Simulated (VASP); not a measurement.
# WS2 (Tungstenite) (P6_3/mmc) in VASP: a series of runs

The runs below take WS2 (Tungstenite) through single point, relaxation of shape and atoms at fixed volume, with PBE+D3(BJ).

Program: VASP 6.6.1. These are calculated values, not measurements. Logs are shortened: lines on timing, memory, paths and dates and some standing lists are left out, and cuts for length are marked.

### Step 1. The cell of the first run

Symmetry: P6_3/mmc, No. 194, hexagonal system. The conventional cell has a = 3.180 Å, b = 3.180 Å, c = 12.500 Å, α = 90.00°, β = 90.00°, γ = 120.00°. Within 3.2 Å of W (site symmetry -6m2) lie 6 S at 2.41 Å and 6 W at 3.18 Å. S (site symmetry 3m) has 3 W at 2.41 Å and 7 S at 3.12 to 3.18 Å within 3.2 Å.

### Step 2. Single point, PBE+D3(BJ)

The input, INCAR:

```
SYSTEM = WS2
PREC = Accurate
ENCUT = 520
EDIFF = 1E-6
ISMEAR = 0
SIGMA = 0.1
LREAL = .False.
LASPH = .True.
NELM = 60
ALGO = Normal
ISIF = 2
LWAVE = .False.
LCHARG = .False.
GGA = PE
IVDW = 12
NBANDS = 35
```

The input, KPOINTS:

```
regular mesh
0
Gamma
  6 6 2
  0 0 0
```

The input, POSCAR:

```
WS2
1.0
    3.1800000000      0.0000000000      0.0000000000
   -1.5900000000      2.7539607840      0.0000000000
    0.0000000000      0.0000000000     12.5000000000
W S
2 4
Direct
    0.3333333333      0.6666666667      0.2500000000
    0.6666666667      0.3333333333      0.7500000000
    0.3333333333      0.6666666667      0.6250000000
    0.6666666667      0.3333333333      0.1250000000
    0.3333333333      0.6666666667      0.8750000000
    0.6666666667      0.3333333333      0.3750000000
```

Potentials or basis: VASP PAW PBE potentials, release 64 (W_sv, S).

The run is started by

```console
> cat potpaw_PBE.64/W_sv/POTCAR potpaw_PBE.64/S/POTCAR > POTCAR
> mpirun -np 1 vasp_std > vasp.out
```

OUTCAR:

```text
SYSTEM = WS2
   PREC = Accurate
   ENCUT = 520
   EDIFF = 1E-6
   ISMEAR = 0
   LREAL = .False.
   LASPH = .True.
   NELM = 60
   ISIF = 2
   GGA = PE
   IVDW = 12
 IVDW          = 12

 ion  position               nearest neighbor table
   1  0.333  0.667  0.250-   4 2.41   6 2.41   4 2.41   6 2.41   4 2.41   6 2.41
   2  0.667  0.333  0.750-   3 2.41   5 2.41   3 2.41   5 2.41   3 2.41   5 2.41
   3  0.333  0.667  0.625-   2 2.41   2 2.41   2 2.41
   4  0.667  0.333  0.125-   1 2.41   1 2.41   1 2.41
   5  0.333  0.667  0.875-   2 2.41   2 2.41   2 2.41
   6  0.667  0.333  0.375-   1 2.41   1 2.41   1 2.41

  LATTYP: Found a hexagonal cell.
 ALAT       =     3.1800000000
 C/A-ratio  =     3.9308176101

  Lattice vectors:

 A1 = (   3.1800000000,   0.0000000000,   0.0000000000)
 A2 = (  -1.5900000000,   2.7539607840,   0.0000000000)
 A3 = (   0.0000000000,   0.0000000000,  12.5000000000)

Analysis of symmetry for initial positions (statically):
=====================================================================
 Subroutine PRICEL returns:
 Original cell was already a primitive cell.

 Routine SETGRP: Setting up the symmetry group for a
 hexagonal supercell.

 Subroutine GETGRP returns: Found 24 space group operations
 (whereof 12 operations were pure point group operations)
 out of a pool of 24 trial point group operations.

The static configuration has the point symmetry D_3d.
 The point group associated with its full space group is D_6h.

Analysis of symmetry for dynamics (positions and initial velocities):
=====================================================================
 Subroutine PRICEL returns:
 Original cell was already a primitive cell.

 Routine SETGRP: Setting up the symmetry group for a
 hexagonal supercell.

 Subroutine GETGRP returns: Found 24 space group operations
 (whereof 12 operations were pure point group operations)
 out of a pool of 24 trial point group operations.

The dynamic configuration has the point symmetry D_3d.
 The point group associated with its full space group is D_6h.

 Subroutine INISYM returns: Found 24 space group operations
 (whereof 12 operations are pure point group operations),
 and found     1 'primitive' translations

----------------------------------------------------------------------------------------

                                     Primitive cell

  volume of cell :     109.4699

  direct lattice vectors                    reciprocal lattice vectors
     3.180000000  0.000000000  0.000000000     0.314465409  0.181556688  0.000000000
    -1.590000000  2.753960784  0.000000000     0.000000000  0.363113377  0.000000000
[... 90 lines left out ...]
   POTIM  = 0.5000    time-step for ionic-motion
   TEBEG  =    0.0;   TEEND  =   0.0 temperature during run
   PSTRESS=    0.0 pullay stress
   NELECT =      52.0000    total number of electrons
   NUPDOWN=      -1.0000    fix difference up-down
   EMIN   =  10.00;   EMAX   =-10.00  energy-range for DOS
   EFERMI =   0.00;   METHOD = LEGACY
   ISMEAR =     0;   SIGMA  =   0.10  broadening in eV -4-tet -1-fermi 0-gaus
   EFERMI_NEDOS =   21; number of points for ismear=-14 and -15
   IALGO  =     38    algorithm
   IMIX   =      4    mixing-type and parameters
     AMIX     =   0.40;   BMIX     =  1.00
     AMIX_MAG =   1.60;   BMIX_MAG =  1.00
  volume/ion in A,a.u.               =      18.24       123.12
  Fermi-wavevector in a.u.,A,eV,Ry     =   1.277353  2.413847 22.199688  1.631631
  Thomas-Fermi vector in A             =   2.409958
   LORBIT       =      0    0 simple, 1 ext, 2 COOP (PROOUT), +10 PAW based schemes
   GGA     = PE    functional components
   LHFCALC =     F    Hartree Fock is set to
   AEXX    =    0.0000 exact exchange contribution
   IVDW    =    12    specifies the selected vdW correction
   LEPSILON=     F    determine dielectric tensor
   LRPA    =     F    only Hartree local field effects (RPA)
 non-spin polarized calculation
 Gauss-broadening in eV      SIGMA  =   0.10
  energy-cutoff  :      520.00
  volume of cell :      109.47
 maximum number of plane-waves:      2976
 NGX is ok and might be reduce to    24
   NGX = 11   NGY = 11   NGZ = 47

 number of electron      52.0000006 magnetization

 Free energy of the ion-electron system (eV)
  ---------------------------------------------------
  ext. energy  EPLUGINS =         0.00000000
  ---------------------------------------------------
  free energy    TOTEN  =       -47.27705518 eV

  energy without entropy =      -47.27705518  energy(sigma->0) =      -47.27705518

 E-fermi :   7.6779     XC(G=0): -10.7731

 val. band max:        7.1197287634   @ k =   0.0000   0.0000   0.0000
 cond. band min:       8.1815437983   @ k =   0.1667   0.1667   0.0000
 fundamental gap:      1.0618150350
 Fermi energy:         7.6779393544

 k-point     1 :       0.0000    0.0000    0.0000
  band No.  band energies     occupation
      1     -67.5142      2.00000
      2     -67.5141      2.00000
      3     -31.7565      2.00000
      4     -31.7564      2.00000
      5     -31.6031      2.00000
      6     -31.6031      2.00000
[... 521 lines left out ...]
     34      11.9083      0.00000
     35      13.5373      0.00000

------------------------ aborting loop because EDIFF is reached ----------------------------------------

 Edisp (eV)   -2.48643

 E8    (eV) :    -1.0443

  FORCE on cell =-STRESS in cart. coord.  units (eV):
  Direction    XX          YY          ZZ          XY          YZ          ZX
  --------------------------------------------------------------------------------------
  -------------------------------------------------------------------------------------
  Total      -1.47288    -1.47288    -0.23517     0.00000     0.00000    -0.00000
  in kB     -21.55671   -21.55671    -3.44184     0.00000     0.00000    -0.00000
  external pressure =      -15.52 kB  Pullay stress =        0.00 kB

 VOLUME and BASIS-vectors are now :
 -----------------------------------------------------------------------------
  energy-cutoff  :      520.00
  volume of cell :      109.47
      direct lattice vectors                 reciprocal lattice vectors
     3.180000000  0.000000000  0.000000000     0.314465409  0.181556688  0.000000000
    -1.590000000  2.753960784  0.000000000     0.000000000  0.363113377  0.000000000
     0.000000000  0.000000000 12.500000000     0.000000000  0.000000000  0.080000000

 POSITION                                       TOTAL-FORCE (eV/Angst)
 -----------------------------------------------------------------------------------
     -0.00000      1.83597      3.12500        -0.000000      0.000000      0.000000
      1.59000      0.91799      9.37500         0.000000     -0.000000      0.000000
     -0.00000      1.83597      7.81250         0.000000     -0.000000     -0.143077
      1.59000      0.91799      1.56250        -0.000000     -0.000000     -0.143077
     -0.00000      1.83597     10.93750         0.000000      0.000000      0.143077
      1.59000      0.91799      4.68750        -0.000000      0.000000      0.143077
 -----------------------------------------------------------------------------------
    total drift:                               -0.000000      0.000000     -0.000000

  FREE ENERGIE OF THE ION-ELECTRON SYSTEM (eV)
  ---------------------------------------------------
  free  energy   TOTEN  =       -49.7634814854 eV

  energy  without entropy=      -49.7634814854  energy(sigma->0) =      -49.76348149
```

stdout:

```text
POSCAR found type information on POSCAR W S
 POSCAR found :  2 types and       6 ions
 scaLAPACK will be used
 LDA part: xc-table for (Slater+PW92), standard interpolation
 POSCAR, INCAR and KPOINTS ok, starting setup
 FFT: planning ... GRIDC
 FFT: planning ... GRID_SOFT
 FFT: planning ... GRID
 WAVECAR not read
 entering main loop
```

Run time: 35 s. Hardware: 1 thread of AMD EPYC 9R45 (Zen 5), shared host; peak memory 0.21 GiB.

What came out:

```
Free energy                : -49.7635 eV
Pressure                   : -1.6 GPa
Largest force              : 0.143 eV/Å
Band gap on the k mesh     : 1.06 eV, indirect (least direct gap 1.74 eV)
Dispersion energy per atom : -0.414 eV
```

Forces on the atoms (eV/Å):
```
W    0.000  0.000  0.000
W    0.000  0.000  0.000
S    0.000  0.000 -0.143
S    0.000  0.000 -0.143
S    0.000  0.000  0.143
S    0.000  0.000  0.143
```

Caveat: spin-orbit coupling is left out, which moves the levels of the heavy elements.

### Step 3. Relaxation of shape and atoms at fixed volume, PBE+D3(BJ) (volume scaled by 1.06)

The input, INCAR:

```
PREC = Accurate ; ENCUT = 600
EDIFF = 1E-7 ; ISMEAR = 0
SIGMA = 0.02 ; LREAL = F
LASPH = T ; NELM = 100
ALGO = Normal ; ISIF = 4
LWAVE = F ; LCHARG = F
GGA = PE ; IVDW = 12
IBRION = 2 ; NSW = 50
EDIFFG = -0.01
```

The input, KPOINTS:

```
Automatic mesh
0
Gamma
  12 12 4
```

The input, POSCAR:

```
WS2
1.0
    3.1957594419      0.0000000000      0.0000000000
   -1.5978797210      2.7676088611      0.0000000000
    0.0000000000      0.0000000000     12.5360149799
W S
2 4
Direct
    0.3333333333      0.6666666667      0.2500000000
    0.6666666667      0.3333333333      0.7500000000
    0.3333333333      0.6666666667      0.6232581797
    0.6666666667      0.3333333333      0.1232581797
    0.3333333333      0.6666666667      0.8767418203
    0.6666666667      0.3333333333      0.3767418203
```

Potentials or basis: VASP PAW PBE potentials, release 64 (W_sv, S).

The run is started by

```console
> cat potpaw_PBE.64/W_sv/POTCAR potpaw_PBE.64/S/POTCAR > POTCAR
> mpirun -np 1 vasp_std > vasp.out
```

Wall time 14 min (1 thread of Intel Xeon Platinum 8488C (Sapphire Rapids), shared host); peak memory 0.41 GiB.

Results (log left out):

| Property | Result |
| --- | --- |
| Free energy | -49.7571 eV |
| Energy gained by relaxing | 5.8 meV/atom |
| Ionic steps | 5 |
| Pressure after relaxing | -2.0 GPa |
| Largest force after relaxing | 0.009 eV/Å |
| Band gap on the k mesh | 1.14 eV, indirect (least direct gap 1.80 eV) |
| Dispersion energy per atom | -0.409 eV |

Forces on the atoms (eV/Å):
```
W    0.000  0.000  0.000
W    0.000  0.000  0.000
S    0.000  0.000 -0.009
S    0.000  0.000 -0.009
S    0.000  0.000  0.009
S    0.000  0.000  0.009
```

Step by step:
| step | energy change (eV) | largest force (eV/Å) | pressure (GPa) | volume (Å³) |
| --- | --- | --- | --- | --- |
| 1 | 0.0000 | 0.4796 | -5.54 | 110.88 |
| 2 | -0.0215 | 0.0027 | -3.29 | 110.88 |
| 3 | -0.0215 | 0.0271 | -3.40 | 110.88 |
| 4 | -0.0320 | 0.0078 | -2.65 | 110.88 |
| 5 | -0.0350 | 0.0086 | -1.96 | 110.88 |

Final structure:
```
CELL_PARAMETERS angstrom
3.17351 0.00000 0.00000
-1.58675 2.74834 0.00000
0.00000 0.00000 12.71244
ATOMIC_POSITIONS crystal
W 0.33333 0.66667 0.25000
W 0.66667 0.33333 0.75000
S 0.33333 0.66667 0.62632
S 0.66667 0.33333 0.12632
S 0.33333 0.66667 0.87368
S 0.66667 0.33333 0.37368
```

Levels at points of the mesh, in eV from the valence-band top:
```tsv
k point	band 24	band 25	band 26	band 27	band 28	band 29
(0.00, 0.00, 0.00)	-1.63	-1.03	0.00	2.37	2.37	2.38
(0.50, 0.00, 0.00)	-1.72	-1.55	-1.42	2.35	2.39	2.69
(0.00, 0.00, 0.50)	-2.12	-0.30	-0.30	2.37	2.37	2.37
(0.50, 0.00, 0.50)	-1.79	-1.48	-1.48	2.37	2.37	2.81
```

Caveat: the cell differs from its parent crystal (volume scaled by 1.06); spin-orbit coupling is left out, which moves the levels of the heavy elements. A k mesh can miss the band edges.

### Step 4. Single point, PBE+D3(BJ)

This run uses another cell than the first one, of 17.43 Å³/atom, 0.955 times its volume.

The input, INCAR:

```
SYSTEM = WS2
  PREC = Accurate
  ENCUT = 520
  EDIFF = 1E-7
  ISMEAR = 0
  SIGMA = 0.01
  LREAL = .False.
  LASPH = .True.
  NELM = 100
  ALGO = Normal
  ISIF = 2
  LWAVE = .False.
  LCHARG = .True.
  GGA = PE
  IVDW = 12
  LELF = .True.
  LVHAR = .True.
  NBANDS = 35
```

The input, KPOINTS:

```
Automatic mesh
0
Gamma
  12 12 4
  0 0 0
```

The input, POSCAR:

```
WS2
1.0
    3.1540618912      0.0000000000      0.0000000000
   -1.5770309456      2.7314977229      0.0000000000
    0.0000000000      0.0000000000     12.1404010712
W S
2 4
Direct
    0.3333333333      0.6666666667      0.2500000000
    0.6666666667      0.3333333333      0.7500000000
    0.3333333333      0.6666666667      0.6202909676
    0.6666666667      0.3333333333      0.1202909676
    0.3333333333      0.6666666667      0.8797090324
    0.6666666667      0.3333333333      0.3797090324
```

Potentials or basis: VASP PAW PBE potentials, release 64 (W_sv, S).

The run is started by

```console
> cat potpaw_PBE.64/W_sv/POTCAR potpaw_PBE.64/S/POTCAR > POTCAR
> mpirun -np 1 vasp_std > vasp.out
```

OUTCAR:

```text
SYSTEM = WS2
   PREC = Accurate
   ENCUT = 520
   EDIFF = 1E-7
   ISMEAR = 0
   LREAL = .False.
   LASPH = .True.
   NELM = 100
   ISIF = 2
   GGA = PE
   IVDW = 12
 IVDW          = 12

 ion  position               nearest neighbor table
   1  0.333  0.667  0.250-   4 2.41   6 2.41   4 2.41   6 2.41   4 2.41   6 2.41
   2  0.667  0.333  0.750-   3 2.41   5 2.41   3 2.41   5 2.41   3 2.41   5 2.41
   3  0.333  0.667  0.620-   2 2.41   2 2.41   2 2.41
   4  0.667  0.333  0.120-   1 2.41   1 2.41   1 2.41
   5  0.333  0.667  0.880-   2 2.41   2 2.41   2 2.41
   6  0.667  0.333  0.380-   1 2.41   1 2.41   1 2.41

  LATTYP: Found a hexagonal cell.
 ALAT       =     3.1540618912
 C/A-ratio  =     3.8491321635

  Lattice vectors:

 A1 = (   3.1540618912,   0.0000000000,   0.0000000000)
 A2 = (  -1.5770309456,   2.7314977229,   0.0000000000)
 A3 = (   0.0000000000,   0.0000000000,  12.1404010712)

Analysis of symmetry for initial positions (statically):
=====================================================================
 Subroutine PRICEL returns:
 Original cell was already a primitive cell.

 Routine SETGRP: Setting up the symmetry group for a
 hexagonal supercell.

 Subroutine GETGRP returns: Found 24 space group operations
 (whereof 12 operations were pure point group operations)
 out of a pool of 24 trial point group operations.

The static configuration has the point symmetry D_3d.
 The point group associated with its full space group is D_6h.

Analysis of symmetry for dynamics (positions and initial velocities):
=====================================================================
 Subroutine PRICEL returns:
 Original cell was already a primitive cell.

 Routine SETGRP: Setting up the symmetry group for a
 hexagonal supercell.

 Subroutine GETGRP returns: Found 24 space group operations
 (whereof 12 operations were pure point group operations)
 out of a pool of 24 trial point group operations.

The dynamic configuration has the point symmetry D_3d.
 The point group associated with its full space group is D_6h.
[... 130 lines left out ...]
  Thomas-Fermi vector in A             =   2.428331
   LORBIT       =      0    0 simple, 1 ext, 2 COOP (PROOUT), +10 PAW based schemes
   GGA     = PE    functional components
   LHFCALC =     F    Hartree Fock is set to
   AEXX    =    0.0000 exact exchange contribution
   IVDW    =    12    specifies the selected vdW correction
   LEPSILON=     F    determine dielectric tensor
   LRPA    =     F    only Hartree local field effects (RPA)
 non-spin polarized calculation
 Gauss-broadening in eV      SIGMA  =   0.01
  energy-cutoff  :      520.00
  volume of cell :      104.59
 maximum number of plane-waves:      2841
 NGX is ok and might be reduce to    24
   NGX = 11   NGY = 11   NGZ = 45

 number of electron      51.9999998 magnetization

 Free energy of the ion-electron system (eV)
  ---------------------------------------------------
  ext. energy  EPLUGINS =         0.00000000
  ---------------------------------------------------
  free energy    TOTEN  =       -47.18905115 eV

  energy without entropy =      -47.18905115  energy(sigma->0) =      -47.18905115

 E-fermi :   7.9231     XC(G=0): -11.0788

 val. band max:        7.7315764848   @ k =   0.0000   0.0000   0.0000
 cond. band min:       8.6380013482   @ k =   0.1667   0.1667   0.0000
 fundamental gap:      0.9064248634
 Fermi energy:         7.9231440599

 k-point     1 :       0.0000    0.0000    0.0000
  band No.  band energies     occupation
      1     -66.9182      2.00000
      2     -66.9182      2.00000
      3     -31.1757      2.00000
      4     -31.1756      2.00000
      5     -30.9976      2.00000
      6     -30.9976      2.00000
[... 901 lines left out ...]
     34      11.7309      0.00000
     35      13.4722      0.00000

 [... further k-points ...]

------------------------ aborting loop because EDIFF is reached ----------------------------------------

 Edisp (eV)   -2.61091

 E8    (eV) :    -1.0972

  FORCE on cell =-STRESS in cart. coord.  units (eV):
  Direction    XX          YY          ZZ          XY          YZ          ZX
  --------------------------------------------------------------------------------------
  -------------------------------------------------------------------------------------
  Total      -0.02187    -0.02187    -0.02340     0.00000    -0.00000     0.00000
  in kB      -0.33502    -0.33502    -0.35839     0.00000    -0.00000     0.00000
  external pressure =       -0.34 kB  Pullay stress =        0.00 kB

 VOLUME and BASIS-vectors are now :
 -----------------------------------------------------------------------------
  energy-cutoff  :      520.00
  volume of cell :      104.59
      direct lattice vectors                 reciprocal lattice vectors
     3.154061891  0.000000000  0.000000000     0.317051483  0.183049759  0.000000000
    -1.577030946  2.731497723  0.000000000     0.000000000  0.366099518  0.000000000
     0.000000000  0.000000000 12.140401071     0.000000000  0.000000000  0.082369602

 POSITION                                       TOTAL-FORCE (eV/Angst)
 -----------------------------------------------------------------------------------
     -0.00000      1.82100      3.03510        -0.000000      0.000000     -0.000000
      1.57703      0.91050      9.10530         0.000000     -0.000000     -0.000000
     -0.00000      1.82100      7.53058         0.000000     -0.000000     -0.002861
      1.57703      0.91050      1.46038        -0.000000      0.000000     -0.002861
     -0.00000      1.82100     10.68002         0.000000     -0.000000      0.002861
      1.57703      0.91050      4.60982        -0.000000      0.000000      0.002861
 -----------------------------------------------------------------------------------
    total drift:                               -0.000000      0.000000     -0.000000

  FREE ENERGIE OF THE ION-ELECTRON SYSTEM (eV)
  ---------------------------------------------------
  free  energy   TOTEN  =       -49.7999634433 eV

  energy  without entropy=      -49.7999634433  energy(sigma->0) =      -49.79996344
```

It took 3.4 min on 1 thread of Intel Xeon Platinum 8259CL at 2.50GHz (Skylake/Cascade Lake), shared host; peak memory 0.33 GiB.

What came out:

* Free energy: -49.8000 eV
* Pressure: 0.0 GPa
* Band gap on the k mesh: 0.91 eV, indirect (least direct gap 1.83 eV)
* Dispersion energy per atom: -0.435 eV

Forces on the atoms (eV/Å):
```
W    0.000  0.000  0.000
W    0.000  0.000  0.000
S    0.000  0.000 -0.003
S    0.000  0.000 -0.003
S    0.000  0.000  0.003
S    0.000  0.000  0.003
```

Caveat: spin-orbit coupling is left out, which moves the levels of the heavy elements. A k mesh can miss the band edges.

### Step 5. Overview

```tsv
task	cell	k mesh	cutoff (eV)	smearing	gap on the mesh (eV)	pressure (GPa)	largest force (eV/Å)
single point	a = 3.180, b = 3.180, c = 12.500 Å, angles 90.0, 90.0, 120.0°, 6 atoms	6 × 6 × 2	520	gaussian 0.1 eV	1.06	-1.6	0.14
relaxation of shape and atoms at fixed volume	relaxed from a = 3.196, b = 3.196, c = 12.536 Å, angles 90.0, 90.0, 120.0°, 6 atoms	12 × 12 × 4	600	gaussian 0.02 eV	1.14	-2.0	0.01
single point	a = 3.154, b = 3.154, c = 12.140 Å, angles 90.0, 90.0, 120.0°, 6 atoms	12 × 12 × 4	520	gaussian 0.01 eV	0.91	0.0	-
```

Alike in all rows: level PBE+D3(BJ); potentials or basis VASP PAW PBE potentials, release 64 (W_sv, S); no spin polarisation.

Caveats: spin-orbit coupling is left out, which moves the levels of the heavy elements.

Total energies depend on the potentials used, so only differences within one code and one set of settings carry meaning.
